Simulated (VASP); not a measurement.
# MgSe (zincblende type) (F-43m) in VASP: single point with PBE

Aim: the single point of MgSe (zincblende type) with PBE.

Everything below comes from runs of VASP 6.6.1. Logs are shortened: lines on timing, memory, paths and dates and some standing lists are left out, and cuts for length are marked.

## 1. The cell of the first run

Symmetry: F-43m, No. 216, cubic system. The conventional cell has a = 5.544 Å, b = 5.544 Å, c = 5.544 Å, α = 90.00°, β = 90.00°, γ = 90.00°. Mg (site symmetry -43m) has 4 Se at 2.40 Å within 3.2 Å. Within 3.2 Å of Se (site symmetry -43m) lie 4 Mg at 2.40 Å.

## 2. Single point, PBE

The input, INCAR:

```
ALGO = Normal
EDIFF = 1E-6
ENCUT = 600
GGA = PE
GGA_COMPAT = False
ISIF = 2
ISMEAR = -1
LASPH = True
LCHARG = False
LREAL = False
LWAVE = False
NBANDS = 11
NELM = 120
PREC = Accurate
SIGMA = 0.08
```

The input, KPOINTS:

```
k-points
0
Gamma
  12 12 12
```

The input, POSCAR:

```
MgSe
1.0
    0.0000000000      2.7721263894      2.7721263894
    2.7721263894      0.0000000000      2.7721263894
    2.7721263894      2.7721263894      0.0000000000
Mg Se
1 1
Direct
    0.0000000000      0.0000000000      0.0000000000
    0.2500000000      0.2500000000      0.2500000000
```

Potentials or basis: VASP PAW PBE potentials, release 64 (Mg, Se).

The run is started by

```
> cat potpaw_PBE.64/Mg/POTCAR potpaw_PBE.64/Se/POTCAR > POTCAR
> mpirun -np 1 vasp_std > vasp.out
```

OUTCAR:

```text
EDIFF = 1E-6
   ENCUT = 600
   GGA = PE
   ISIF = 2
   ISMEAR = -1
   LASPH = True
   LREAL = False
   NELM = 120
   PREC = Accurate

 ion  position               nearest neighbor table
   1  0.000  0.000  0.000-   2 2.40   2 2.40   2 2.40   2 2.40
   2  0.250  0.250  0.250-   1 2.40   1 2.40   1 2.40   1 2.40

  LATTYP: Found a face centered cubic cell.
 ALAT       =     5.5442527788

  Lattice vectors:

 A1 = (   0.0000000000,   2.7721263894,   2.7721263894)
 A2 = (   2.7721263894,   0.0000000000,   2.7721263894)
 A3 = (   2.7721263894,   2.7721263894,   0.0000000000)

Analysis of symmetry for initial positions (statically):
=====================================================================
 Subroutine PRICEL returns:
 Original cell was already a primitive cell.

 Routine SETGRP: Setting up the symmetry group for a
 face centered cubic supercell.

 Subroutine GETGRP returns: Found 24 space group operations
 (whereof 24 operations were pure point group operations)
 out of a pool of 48 trial point group operations.

The static configuration has the point symmetry T_d .

Analysis of symmetry for dynamics (positions and initial velocities):
=====================================================================
 Subroutine PRICEL returns:
 Original cell was already a primitive cell.

 Routine SETGRP: Setting up the symmetry group for a
 face centered cubic supercell.

 Subroutine GETGRP returns: Found 24 space group operations
 (whereof 24 operations were pure point group operations)
 out of a pool of 48 trial point group operations.

The dynamic configuration has the point symmetry T_d .

 Subroutine INISYM returns: Found 24 space group operations
 (whereof 24 operations are pure point group operations),
 and found     1 'primitive' translations

----------------------------------------------------------------------------------------

                                     Primitive cell

  volume of cell :      42.6058

  direct lattice vectors                    reciprocal lattice vectors
     0.000000000  2.772126389  2.772126389    -0.180366957  0.180366957  0.180366957
     2.772126389  0.000000000  2.772126389     0.180366957 -0.180366957  0.180366957
     2.772126389  2.772126389  0.000000000     0.180366957  0.180366957 -0.180366957

  length of vectors
     3.920378737  3.920378737  3.920378737     0.312404733  0.312404733  0.312404733

  position of ions in fractional coordinates (direct lattice)
     0.000000000  0.000000000  0.000000000
     0.250000000  0.250000000  0.250000000

  ion indices of the primitive-cell ions
   primitive index   ion index
                 1           1
                 2           2

----------------------------------------------------------------------------------------

 KPOINTS: k-points

Automatic generation of k-mesh.
 Grid dimensions read from file:
 generate k-points for:   12   12   12

 Generating k-lattice:

  Cartesian coordinates                     Fractional coordinates (reciprocal lattice)
    -0.015030580  0.015030580  0.015030580     0.083333333  0.000000000  0.000000000
     0.015030580 -0.015030580  0.015030580     0.000000000  0.083333333  0.000000000
     0.015030580  0.015030580 -0.015030580     0.000000000  0.000000000  0.083333333

  Length of vectors
     0.026033728  0.026033728  0.026033728

  Shift w.r.t. Gamma in fractional coordinates (k-lattice)
     0.000000000  0.000000000  0.000000000

 Subroutine IBZKPT returns following result:
 ===========================================

 Found     72 irreducible k-points:

 Following reciprocal coordinates:
            Coordinates               Weight
  0.000000  0.000000  0.000000      1.000000
  0.083333  0.000000  0.000000      8.000000
  0.166667  0.000000  0.000000      8.000000
  0.250000  0.000000  0.000000      8.000000
  0.333333  0.000000  0.000000      8.000000
  0.416667  0.000000  0.000000      8.000000
[... 16 lines left out ...]
  0.500000  0.166667  0.000000     24.000000
 -0.416667  0.166667  0.000000     24.000000
 [... further k-points ...]
   k-points           NKPTS =     72   k-points in BZ     NKDIM =     72   number of bands    NBANDS=     11
   number of dos      NEDOS =    301   number of ions     NIONS =      2
   total plane-waves  NPLWV =  32768
   dimension x,y,z NGX =    32 NGY =   32 NGZ =   32
   dimension x,y,z NGXF=    64 NGYF=   64 NGZF=   64
   ions per type =               1   1
   NGX,Y,Z   is equivalent  to a cutoff of  13.57, 13.57, 13.57 a.u.
   NGXF,Y,Z  is equivalent  to a cutoff of  27.14, 27.14, 27.14 a.u.
 SYSTEM =  unknown system
   PREC   = accura    normal or accurate (medium, high low for compatibility)
   ISTART =      0    job   : 0-new  1-cont  2-samecut
   ICHARG =      2    charge: 1-file 2-atom 10-const
   ISPIN  =      1    spin polarized calculation?
   LNONCOLLINEAR =      F non collinear calculations
   LSORBIT =      F    spin-orbit coupling
   LASPH  =      T    aspherical Exc in radial PAW
   ENCUT  =  600.0 eV  44.10 Ry    6.64 a.u.   7.83  7.83  7.83*2*pi/ulx,y,z
   NELM   =    120;   NELMIN=  2; NELMDL= -5     # of ELM steps
   EDIFF  = 0.1E-05   stopping-criterion for ELM
   LREAL  =      F    real-space projection
   EDIFFG = 0.1E-04   stopping-criterion for IOM
   NSW    =      0    number of steps for IOM
   IBRION =     -1    ionic relax: 0-MD 1-quasi-New 2-CG
   NFREE  =      0    steps in history (QN), initial steepest desc. (CG)
   ISIF   =      2    stress and relaxation
   ISYM   =      2    0-nonsym 1-usesym 2-fastsym
   POTIM  = 0.5000    time-step for ionic-motion
   TEBEG  =    0.0;   TEEND  =   0.0 temperature during run
   PSTRESS=    0.0 pullay stress
   NELECT =       8.0000    total number of electrons
   NUPDOWN=      -1.0000    fix difference up-down
   EMIN   =  10.00;   EMAX   =-10.00  energy-range for DOS
   EFERMI =   0.00;   METHOD = LEGACY
   ISMEAR =    -1;   SIGMA  =   0.08  broadening in eV -4-tet -1-fermi 0-gaus
   EFERMI_NEDOS =   21; number of points for ismear=-14 and -15
   IALGO  =     38    algorithm
   IMIX   =      4    mixing-type and parameters
     AMIX     =   0.40;   BMIX     =  1.00
     AMIX_MAG =   1.60;   BMIX_MAG =  1.00
  volume/ion in A,a.u.               =      21.30       143.76
  Fermi-wavevector in a.u.,A,eV,Ry     =   0.937451  1.771525 11.956989  0.878814
  Thomas-Fermi vector in A             =   2.064563
   LORBIT       =      0    0 simple, 1 ext, 2 COOP (PROOUT), +10 PAW based schemes
   GGA     = PE    functional components
   LHFCALC =     F    Hartree Fock is set to
   AEXX    =    0.0000 exact exchange contribution
   IVDW    =     0    specifies the selected vdW correction
   LEPSILON=     F    determine dielectric tensor
   LRPA    =     F    only Hartree local field effects (RPA)
 non-spin polarized calculation
  energy-cutoff  :      600.00
  volume of cell :       42.61
 maximum number of plane-waves:      1435
   NGX = 15   NGY = 15   NGZ = 15

 number of electron       8.0000000 magnetization

 Free energy of the ion-electron system (eV)
  ---------------------------------------------------
  ext. energy  EPLUGINS =         0.00000000
  ---------------------------------------------------
  free energy    TOTEN  =        -7.03064946 eV

  energy without entropy =       -7.03064946  energy(sigma->0) =       -7.03064946

 E-fermi :   3.7152     XC(G=0):  -9.0084

 val. band max:        2.0586302604   @ k =   0.0000   0.0000   0.0000
 cond. band min:       5.2120189743   @ k =   0.5000   0.5000   0.0000
 fundamental gap:      3.1533887139
 Fermi energy:         3.7152441061

 k-point     1 :       0.0000    0.0000    0.0000
  band No.  band energies     occupation
      1     -10.3371      2.00000
      2       2.0586      2.00000
      3       2.0586      2.00000
      4       2.0586      2.00000
      5       5.6965      0.00000
      6       9.7048      0.00000
      7       9.7048      0.00000
      8       9.7048      0.00000
      9      12.8563      0.00000
     10      12.8563      0.00000
     11      15.1620      0.00000

 k-point     2 :       0.0833    0.0000    0.0000
  band No.  band energies     occupation
      1     -10.2870      2.00000
      2       1.5998      2.00000
      3       2.0236      2.00000
      4       2.0236      2.00000
      5       6.1119      0.00000
      6       9.6426      0.00000
      7       9.8135      0.00000
      8       9.8135      0.00000
      9      12.4910      0.00000
     10      12.4910      0.00000
     11      14.9083      0.00000

 k-point     3 :       0.1667    0.0000    0.0000
  band No.  band energies     occupation
      1     -10.1446      2.00000
      2       0.6490      2.00000
      3       1.9323      2.00000
      4       1.9323      2.00000
      5       6.8134      0.00000
      6       9.6855      0.00000
      7      10.0017      0.00000
      8      10.0017      0.00000
      9      12.0654      0.00000
     10      12.0654      0.00000
     11      14.2492      0.00000

 k-point     4 :       0.2500    0.0000    0.0000
  band No.  band energies     occupation
      1      -9.9346      2.00000
      2      -0.3493      2.00000
      3       1.8163      2.00000
      4       1.8163      2.00000
      5       7.1404      0.00000
      6       9.9102      0.00000
      7       9.9102      0.00000
      8      10.1702      0.00000
      9      12.3150      0.00000
     10      12.3150      0.00000
     11      13.7583      0.00000

 k-point     5 :       0.3333    0.0000    0.0000
  band No.  band energies     occupation
      1      -9.7029      2.00000
      2      -1.1971      2.00000
      3       1.7090      2.00000
      4       1.7090      2.00000
      5       7.1150      0.00000
      6       9.5973      0.00000
      7       9.5973      0.00000
      8      10.7613      0.00000
      9      13.2429      0.00000
     10      13.2429      0.00000
     11      13.8533      0.00000
[... 211 lines left out ...]
 k-point    21 :       0.3333    0.1667    0.0000
  band No.  band energies     occupation
      1      -9.7180      2.00000
      2      -0.6621      2.00000
      3       1.2566      2.00000
      4       1.3376      2.00000
      5       7.4325      0.00000
      6       8.9406      0.00000
      7       9.7034      0.00000
      8      10.8777      0.00000
      9      12.6796      0.00000
     10      14.2571      0.00000
     11      15.4303      0.00000

 k-point    22 :       0.4167    0.1667    0.0000
  band No.  band energies     occupation
      1      -9.5144      2.00000
      2      -1.2790      2.00000
      3       0.9991      2.00000
      4       1.2899      2.00000
      5       7.3681      0.00000
      6       8.9466      0.00000
      7      10.2552      0.00000
      8      10.5341      0.00000
      9      13.5035      0.00000
     10      15.4231      0.00000
     11      15.7019      0.00000

 k-point    23 :       0.5000    0.1667    0.0000
  band No.  band energies     occupation
      1      -9.3763      2.00000
      2      -1.6484      2.00000
      3       0.7685      2.00000
      4       1.3217      2.00000
      5       7.4160      0.00000
      6       8.7687      0.00000
      7      10.2142      0.00000
      8      11.2373      0.00000
      9      13.7576      0.00000
     10      15.7745      0.00000
     11      16.3928      0.00000

 k-point    24 :      -0.4167    0.1667    0.0000
  band No.  band energies     occupation
      1      -9.3567      2.00000
      2      -1.6926      2.00000
      3       0.6220      2.00000
      4       1.4267      2.00000
      5       7.6266      0.00000
      6       8.6636      0.00000
      7      10.0248      0.00000
      8      11.7102      0.00000
      9      14.1610      0.00000
     10      14.2639      0.00000
     11      15.7578      0.00000

 [... further k-points ...]

------------------------ aborting loop because EDIFF is reached ----------------------------------------

  FORCE on cell =-STRESS in cart. coord.  units (eV):
  Direction    XX          YY          ZZ          XY          YZ          ZX
  --------------------------------------------------------------------------------------
  -------------------------------------------------------------------------------------
  Total        4.5416427      4.5416427      4.5416427      0.0000000      0.0000000      0.0000000
  in kB      170.7868653    170.7868653    170.7868653      0.0000000      0.0000000      0.0000000
  external PRESSURE =     170.7868653 kB  Pullay stress =       0.0000000 kB

 VOLUME and BASIS-vectors are now :
 -----------------------------------------------------------------------------
  energy-cutoff  :      600.00
  volume of cell :       42.61
      direct lattice vectors                 reciprocal lattice vectors
     0.000000000  2.772126389  2.772126389    -0.180366957  0.180366957  0.180366957
     2.772126389  0.000000000  2.772126389     0.180366957 -0.180366957  0.180366957
     2.772126389  2.772126389  0.000000000     0.180366957  0.180366957 -0.180366957

 POSITION                                       TOTAL-FORCE (eV/Angst)
 -----------------------------------------------------------------------------------
      0.00000      0.00000      0.00000         0.000000      0.000000      0.000000
      1.38606      1.38606      1.38606        -0.000000     -0.000000     -0.000000
 -----------------------------------------------------------------------------------
    total drift:                                0.000000      0.000000      0.000000

  FREE ENERGIE OF THE ION-ELECTRON SYSTEM (eV)
  ---------------------------------------------------
  free  energy   TOTEN  =        -7.0306494574 eV

  energy  without entropy=       -7.0306494572  energy(sigma->0) =       -7.03064946
```

Wall time 44 s (1 thread of Intel Xeon 8259CL, shared host); peak memory 0.2 GiB.

Results:

```
Free energy            : -7.0306 eV
Pressure               : 17.1 GPa
Band gap on the k mesh : 3.15 eV (least direct gap 3.64 eV)
```

Caveat: the cell stands under pressure. A k mesh can miss the band edges.
